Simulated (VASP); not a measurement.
# Ir (Fm-3m) in VASP: single point with PBE

Aim: the single point of Ir with PBE.

Program: VASP 6.6.1. These are calculated values, not measurements. Logs are shortened: lines on timing, memory, paths and dates and some standing lists are left out, and cuts for length are marked.

## 1. The cell of the first run

The structure is cubic, space group Fm-3m (No. 225). Conventional cell: a = 3.871 Å, b = 3.871 Å, c = 3.871 Å, α = 90.00°, β = 90.00°, γ = 90.00°. Ir (site symmetry m-3m) has 12 Ir at 2.74 Å within 3.6 Å.

## 2. Single point, PBE

Contents of POSCAR:

```
Ir
1.0
    0.0000000000      1.9353304713      1.9353304713
    1.9353304713      0.0000000000      1.9353304713
    1.9353304713      1.9353304713      0.0000000000
Ir
1
Direct
    0.0000000000      0.0000000000      0.0000000000
```

Contents of INCAR.step1:

```
ALGO = Normal
EDIFF = 1E-6
ENCUT = 400
GGA = PE
GGA_COMPAT = F
ISIF = 2
ISMEAR = 0
LASPH = T
LCHARG = T
LMAXMIX = 4
LORBIT = 11
LREAL = F
LWAVE = F
NBANDS = 10
NEDOS = 2001
NELM = 120
PREC = Accurate
SIGMA = 0.1
```

Contents of KPOINTS.step1:

```
k-points
0
Gamma
  18 18 18
```

Contents of INCAR.step2:

```
ALGO = Normal
EDIFF = 1E-6
ENCUT = 400
GGA = PE
GGA_COMPAT = F
ICHARG = 11
ISIF = 2
ISMEAR = -5
LASPH = T
LCHARG = F
LMAXMIX = 4
LORBIT = 11
LREAL = F
LWAVE = F
NBANDS = 10
NEDOS = 2001
NELM = 120
PREC = Accurate
SIGMA = 0.1
```

Contents of KPOINTS.step2:

```
k-points
0
Gamma
  27 27 27
```

Potentials or basis: VASP PAW PBE potentials, release 64 (Ir).

The run is started by

```sh
> cat potpaw_PBE.64/Ir/POTCAR > POTCAR
> cp INCAR.step1 INCAR
> cp KPOINTS.step1 KPOINTS
> mpirun -np 1 vasp_std > vasp.out
> cp INCAR.step2 INCAR
> cp KPOINTS.step2 KPOINTS
> mpirun -np 1 vasp_std > vasp.out
```

OUTCAR:

```text
EDIFF = 1E-6
   ENCUT = 400
   GGA = PE
   ICHARG = 11
   ISIF = 2
   ISMEAR = -5
   LASPH = T
   LORBIT = 11
   LREAL = F
   NELM = 120
   PREC = Accurate

 ion  position               nearest neighbor table
   1  0.000  0.000  0.000-

  LATTYP: Found a face centered cubic cell.
 ALAT       =     3.8706609426

  Lattice vectors:

 A1 = (   0.0000000000,   1.9353304713,   1.9353304713)
 A2 = (   1.9353304713,   0.0000000000,   1.9353304713)
 A3 = (   1.9353304713,   1.9353304713,   0.0000000000)

Analysis of symmetry for initial positions (statically):
=====================================================================
 Subroutine PRICEL returns:
 Original cell was already a primitive cell.

 Routine SETGRP: Setting up the symmetry group for a
 face centered cubic supercell.

 Subroutine GETGRP returns: Found 48 space group operations
 (whereof 48 operations were pure point group operations)
 out of a pool of 48 trial point group operations.

The static configuration has the point symmetry O_h .

Analysis of symmetry for dynamics (positions and initial velocities):
=====================================================================
 Subroutine PRICEL returns:
 Original cell was already a primitive cell.

 Routine SETGRP: Setting up the symmetry group for a
 face centered cubic supercell.

 Subroutine GETGRP returns: Found 48 space group operations
 (whereof 48 operations were pure point group operations)
 out of a pool of 48 trial point group operations.

The dynamic configuration has the point symmetry O_h .

 Subroutine INISYM returns: Found 48 space group operations
 (whereof 48 operations are pure point group operations),
 and found     1 'primitive' translations

----------------------------------------------------------------------------------------

                                     Primitive cell

  volume of cell :      14.4976

  direct lattice vectors                    reciprocal lattice vectors
     0.000000000  1.935330471  1.935330471    -0.258353810  0.258353810  0.258353810
     1.935330471  0.000000000  1.935330471     0.258353810 -0.258353810  0.258353810
     1.935330471  1.935330471  0.000000000     0.258353810  0.258353810 -0.258353810

  length of vectors
     2.736970600  2.736970600  2.736970600     0.447481924  0.447481924  0.447481924

  position of ions in fractional coordinates (direct lattice)
     0.000000000  0.000000000  0.000000000

  ion indices of the primitive-cell ions
   primitive index   ion index
                 1           1

----------------------------------------------------------------------------------------

 KPOINTS: k-points

Automatic generation of k-mesh.
 Grid dimensions read from file:
 generate k-points for:   27   27   27

 Generating k-lattice:

  Cartesian coordinates                     Fractional coordinates (reciprocal lattice)
    -0.009568660  0.009568660  0.009568660     0.037037037  0.000000000  0.000000000
     0.009568660 -0.009568660  0.009568660     0.000000000  0.037037037  0.000000000
     0.009568660  0.009568660 -0.009568660     0.000000000  0.000000000  0.037037037

  Length of vectors
     0.016573405  0.016573405  0.016573405

  Shift w.r.t. Gamma in fractional coordinates (k-lattice)
     0.000000000  0.000000000  0.000000000

 TETIRR: Found   2653 inequivalent tetrahedra from   118098

 Subroutine IBZKPT returns following result:
 ===========================================

 Found    560 irreducible k-points:

 Following reciprocal coordinates:
            Coordinates               Weight
  0.000000  0.000000  0.000000      1.000000
  0.037037  0.000000  0.000000      8.000000
  0.074074  0.000000  0.000000      8.000000
  0.111111  0.000000  0.000000      8.000000
  0.148148  0.000000  0.000000      8.000000
  0.185185  0.000000  0.000000      8.000000
[... 16 lines left out ...]
  0.333333  0.037037  0.000000     24.000000
  0.370370  0.037037  0.000000     24.000000
 [... further k-points ...]
   k-points           NKPTS =    560   k-points in BZ     NKDIM =    560   number of bands    NBANDS=     10
   number of dos      NEDOS =   2001   number of ions     NIONS =      1
   total plane-waves  NPLWV =   5832
   dimension x,y,z NGX =    18 NGY =   18 NGZ =   18
   dimension x,y,z NGXF=    36 NGYF=   36 NGZF=   36
   ions per type =               1
   NGX,Y,Z   is equivalent  to a cutoff of  10.93, 10.93, 10.93 a.u.
   NGXF,Y,Z  is equivalent  to a cutoff of  21.87, 21.87, 21.87 a.u.
 SYSTEM =  unknown system
   PREC   = accura    normal or accurate (medium, high low for compatibility)
   ISTART =      0    job   : 0-new  1-cont  2-samecut
   ICHARG =     11    charge: 1-file 2-atom 10-const
   ISPIN  =      1    spin polarized calculation?
   LNONCOLLINEAR =      F non collinear calculations
   LSORBIT =      F    spin-orbit coupling
   LASPH  =      T    aspherical Exc in radial PAW
   ENCUT  =  400.0 eV  29.40 Ry    5.42 a.u.   4.46  4.46  4.46*2*pi/ulx,y,z
   NELM   =    120;   NELMIN=  2; NELMDL=  0     # of ELM steps
   EDIFF  = 0.1E-05   stopping-criterion for ELM
   LREAL  =      F    real-space projection
   EDIFFG = 0.1E-04   stopping-criterion for IOM
   NSW    =      0    number of steps for IOM
   IBRION =     -1    ionic relax: 0-MD 1-quasi-New 2-CG
   NFREE  =      0    steps in history (QN), initial steepest desc. (CG)
   ISIF   =      2    stress and relaxation
   ISYM   =      2    0-nonsym 1-usesym 2-fastsym
   POTIM  = 0.5000    time-step for ionic-motion
   TEBEG  =    0.0;   TEEND  =   0.0 temperature during run
   PSTRESS=    0.0 pullay stress
   NELECT =       9.0000    total number of electrons
   NUPDOWN=      -1.0000    fix difference up-down
   EMIN   =  10.00;   EMAX   =-10.00  energy-range for DOS
   EFERMI =   0.00;   METHOD = LEGACY
   ISMEAR =    -5;   SIGMA  =   0.10  broadening in eV -4-tet -1-fermi 0-gaus
   EFERMI_NEDOS =   21; number of points for ismear=-14 and -15
   IALGO  =     38    algorithm
   IMIX   =      4    mixing-type and parameters
     AMIX     =   0.40;   BMIX     =  1.00
     AMIX_MAG =   1.60;   BMIX_MAG =  1.00
  volume/ion in A,a.u.               =      14.50        97.83
  Fermi-wavevector in a.u.,A,eV,Ry     =   1.396552  2.639101 26.536236  1.950358
  Thomas-Fermi vector in A             =   2.519895
   LORBIT       =     11    0 simple, 1 ext, 2 COOP (PROOUT), +10 PAW based schemes
   GGA     = PE    functional components
   LHFCALC =     F    Hartree Fock is set to
   AEXX    =    0.0000 exact exchange contribution
   IVDW    =     0    specifies the selected vdW correction
   LEPSILON=     F    determine dielectric tensor
   LRPA    =     F    only Hartree local field effects (RPA)
 non-spin polarized calculation
 Fermi weights with tetrahedron method with Bloechl corrections
  energy-cutoff  :      400.00
  volume of cell :       14.50
 maximum number of plane-waves:       276
 NGX is ok and might be reduce to    18

 number of electron       8.9999998 magnetization

 Free energy of the ion-electron system (eV)
  ---------------------------------------------------
  ext. energy  EPLUGINS =         0.00000000
  ---------------------------------------------------
  free energy    TOTEN  =        -8.84923926 eV

  energy without entropy =       -8.84923926  energy(sigma->0) =       -8.84923926

 E-fermi :   9.9725     XC(G=0): -13.8430

 val. band max:        9.9910537870   @ k =  -0.4815   0.4444   0.0000
 cond. band min:       9.9526182256   @ k =   0.4815   0.3333   0.1111
 fundamental gap:     -0.0384355614
 Fermi energy:         9.9724900004

 k-point     1 :       0.0000    0.0000    0.0000
  band No.  band energies     occupation
      1      -0.8709      2.00000
      2       6.2436      2.00000
      3       6.2436      2.00000
      4       6.2436      2.00000
      5       8.8294      2.00000
      6       8.8294      2.00000
      7      24.3573      0.00000
      8      29.7985      0.00000
      9      29.7985      0.00000
     10      29.7985      0.00000

 k-point     2 :       0.0370    0.0000    0.0000
  band No.  band energies     occupation
      1      -0.8111      2.00000
      2       6.2115      2.00000
      3       6.2698      2.00000
      4       6.2698      2.00000
      5       8.8123      2.00000
      6       8.8123      2.00000
      7      24.4605      0.00000
      8      29.4405      0.00000
      9      29.8958      0.00000
     10      29.8958      0.00000

 k-point     3 :       0.0741    0.0000    0.0000
  band No.  band energies     occupation
      1      -0.6341      2.00000
      2       6.1212      2.00000
      3       6.3443      2.00000
      4       6.3443      2.00000
      5       8.7671      2.00000
      6       8.7671      2.00000
      7      24.7588      0.00000
      8      28.6094      0.00000
      9      30.1836      0.00000
     10      30.1836      0.00000

 k-point     4 :       0.1111    0.0000    0.0000
  band No.  band energies     occupation
      1      -0.3480      2.00000
      2       5.9906      2.00000
      3       6.4536      2.00000
      4       6.4536      2.00000
      5       8.7119      2.00000
      6       8.7119      2.00000
      7      25.2167      0.00000
      8      27.6104      0.00000
      9      30.6497      0.00000
     10      30.6497      0.00000
[... 222 lines left out ...]
 k-point    22 :       0.2963    0.0370    0.0000
  band No.  band energies     occupation
      1       1.7040      2.00000
      2       5.8824      2.00000
      3       6.5775      2.00000
      4       6.6537      2.00000
      5       9.1091      2.00000
      6       9.5274      2.00000
      7      22.6985      0.00000
      8      26.3263      0.00000
      9      32.4039      0.00000
     10      33.4494      0.00000

 k-point    23 :       0.3333    0.0370    0.0000
  band No.  band energies     occupation
      1       1.9748      2.00000
      2       6.3058      2.00000
      3       6.4594      2.00000
      4       6.5515      2.00000
      5       9.5090      2.00000
      6       9.8679      1.40975
      7      21.5103      0.00000
      8      25.7075      0.00000
      9      31.7681      0.00000
     10      32.8716      0.00000

 k-point    24 :       0.3704    0.0370    0.0000
  band No.  band energies     occupation
      1       2.1217      2.00000
      2       6.3299      2.00000
      3       6.4404      2.00000
      4       6.9320      2.00000
      5       9.9393      1.37387
      6      10.2097     -0.02698
      7      20.2657      0.00000
      8      25.0914      0.00000
      9      30.9656      0.00000
     10      31.8674      0.00000

 [... further k-points ...]

------------------------ aborting loop because EDIFF is reached ----------------------------------------

  FORCE on cell =-STRESS in cart. coord.  units (eV):
  Direction    XX          YY          ZZ          XY          YZ          ZX
  --------------------------------------------------------------------------------------
  -------------------------------------------------------------------------------------
  Total        0.0278490      0.0278490      0.0278490      0.0000000      0.0000000     -0.0000000
  in kB        3.0776872      3.0776872      3.0776872      0.0000000      0.0000000     -0.0000000
  external PRESSURE =       3.0776872 kB  Pullay stress =       0.0000000 kB

 VOLUME and BASIS-vectors are now :
 -----------------------------------------------------------------------------
  energy-cutoff  :      400.00
  volume of cell :       14.50
      direct lattice vectors                 reciprocal lattice vectors
     0.000000000  1.935330471  1.935330471    -0.258353810  0.258353810  0.258353810
     1.935330471  0.000000000  1.935330471     0.258353810 -0.258353810  0.258353810
     1.935330471  1.935330471  0.000000000     0.258353810  0.258353810 -0.258353810

 POSITION                                       TOTAL-FORCE (eV/Angst)
 -----------------------------------------------------------------------------------
      0.00000      0.00000      0.00000         0.000000     -0.000000     -0.000000
 -----------------------------------------------------------------------------------
    total drift:                               -0.000000     -0.000000     -0.000000

  FREE ENERGIE OF THE ION-ELECTRON SYSTEM (eV)
  ---------------------------------------------------
  free  energy   TOTEN  =        -8.8492392560 eV

  energy  without entropy=       -8.8492392560  energy(sigma->0) =       -8.84923926

 total charge

# of ion       s       p       d       tot
------------------------------------------
    1        0.660   0.709   6.944   8.313
```

It used 40 s of CPU time on 1 thread of Intel(R) Xeon(R) Processor (Emerald Rapids), on a shared host.

What came out:

```yaml
Valence_electrons_inside_the_program's_atomic_spheres: Ir 8.31
```

Levels at points of the mesh, in eV from the Fermi level:
```
           k point  band 1  band 2  band 3  band 4  band 5  band 6  band 7  band 8
(0.00, 0.00, 0.00)  -10.84   -3.73   -3.73   -3.73   -1.14   -1.14   14.38   19.83
```

Caveat: spin-orbit coupling is left out, which moves the levels of the heavy elements.
